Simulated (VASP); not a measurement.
Here is a VASP 6.6.1 calculation.

The input INCAR:

```
SYSTEM = RaS
  PREC = Accurate
  ENCUT = 520
  EDIFF = 1E-6
  ISMEAR = 0
  SIGMA = 0.05
  LREAL = .FALSE.
  LASPH = .TRUE.
  NELM = 100
  ALGO = Normal
  ISIF = 2
  LWAVE = .FALSE.
  LCHARG = .FALSE.
  GGA = PE
  NBANDS = 15
```

File KPOINTS:

```
regular mesh
0
G
  10 10 10
  0 0 0
```

The input POSCAR:

```
RaS
1.0
    0.0000000000      3.4111834113      3.4111834113
    3.4111834113      0.0000000000      3.4111834113
    3.4111834113      3.4111834113      0.0000000000
Ra S
1 1
Direct
    0.5000000000      0.5000000000      0.5000000000
    0.0000000000      0.0000000000      0.0000000000
```

Potentials or basis: VASP PAW PBE potentials, release 64 (Ra_sv, S).

Command:

```sh
$ cat potpaw_PBE.64/Ra_sv/POTCAR potpaw_PBE.64/S/POTCAR > POTCAR
$ mpirun -np 1 vasp_std > vasp.out
```

(1) What does it give for the pressure?

(2) What does it give for the band gap on the k mesh?

## Answers

(1) -2.8 GPa.

(2) 2.50 eV.

Caveat: spin-orbit coupling is left out, which moves the levels of the heavy elements.

Time and hardware: the PBE single point behind this (2 atoms in its input) took 35 s of wall time on one MPI rank of AMD EPYC 9R45 (Zen 5). The host was shared with other jobs.
